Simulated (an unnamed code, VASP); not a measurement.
**Two plane-wave programs on PC4**

The input INCAR:

```
SYSTEM = PC4
ALGO = Normal ; EDIFF = 1E-6
EDIFFG = -0.04 ; ENCUT = 600
GGA = PE ; IBRION = 2
ISIF = 3 ; ISMEAR = 0
LASPH = .TRUE. ; LCHARG = .FALSE.
LREAL = .FALSE. ; LWAVE = .FALSE.
NELM = 60 ; NSW = 90
PREC = Accurate ; SIGMA = 0.1
```

Contents of KPOINTS:

```
k-points
0
G
  6 6 6
  0 0 0
```

The input POSCAR:

```
PC4
1.0
   -2.9553321000      2.9553321000      1.8348577500
    2.9553321000     -2.9553321000      1.8348577500
    2.9553321000      2.9553321000     -1.8348577500
P C
1 4
Direct
    0.0000000000      0.0000000000      0.0000000000
    0.6034164200      0.2047435300      0.8081599500
    0.3965835800      0.7952564700      0.1918400500
    0.2047435300      0.3965835800      0.6013271100
    0.7952564700      0.6034164200      0.3986728900
```

Input for the unnamed code:

```yaml
crystal:
  lattice:
    - [-2.9553321, 2.9553321, 1.83485775]
    - [2.9553321, -2.9553321, 1.83485775]
    - [2.9553321, 2.9553321, -1.83485775]
  atoms:
    - { symbol: P, position: [0.0, 0.0, 0.0] }
    - { symbol: C, position: [0.60341642, 0.20474353, 0.80815995] }
    - { symbol: C, position: [0.39658358, 0.79525647, 0.19184005] }
    - { symbol: C, position: [0.20474353, 0.39658358, 0.60132711] }
    - { symbol: C, position: [0.79525647, 0.60341642, 0.39867289] }
basis:
  ecutwfc: 420
kpoints:
  mp_grid: { grid: [6, 6, 6] }
hamiltonian:
  xc: pbe
scf:
  occupations: { method: gaussian, width: 0.1 }
  lower_state_search: "off"
output:
  forces: true
  stress: true
  eigenvalues: true
relax:
  adjacent_minimum: "off"
  f_tol: 0.04
  max_steps: 70
  cell: { stress_tol: 0.4 }
```

Change from the starting cell: species swapped into the VAu4 type (I4/m, No. 87).

Alike in both runs: task relaxation of cell and atoms; functional PBE; k mesh 6 × 6 × 6; occupations gaussian, width 0.1 eV; no spin polarisation.

|  | VASP | unnamed code |
| --- | --- | --- |
| version | VASP 6.6.1 | unnamed code |
| potentials or method | VASP PAW PBE potentials, release 64 (P, C) | scalar-relativistic, plane waves, PAW |
| plane-wave cutoff (eV) | 600 | 420 |
| valence electrons in the cell | 21 | 21 |

|  | VASP | unnamed code | unnamed code less VASP |
| --- | --- | --- | --- |
| gap on the k mesh at the Fermi level, each at its own relaxed structure (eV) | none | none | - |
| relaxed volume (Å³/atom) | 10.07 | 10.10 | +0.027 |
| relaxed length of the cell vector where the two differ most in proportion (Å) | 4.692 | 4.699 | +0.0063 |

A gap of «none» marks a metal or a gap that the smearing closes.

Noted on VASP's run: the volume moved by over 15 %.

Run times:

- unnamed code: 136 s of wall time on 1 thread of an Intel Xeon at 2.5 GHz (Skylake/Cascade Lake), started by `dft run input.yaml --threads 1 --pin off --max-ram 2560MiB --backend cpu --events-out ev --progress --plain --runs-dir out`.

Each time is that of a single run on a host shared with other jobs, which can slow it. The unnamed code's time covers its whole relaxation, of 26 steps. The unnamed code was a development build. These times show the scale of the cost.
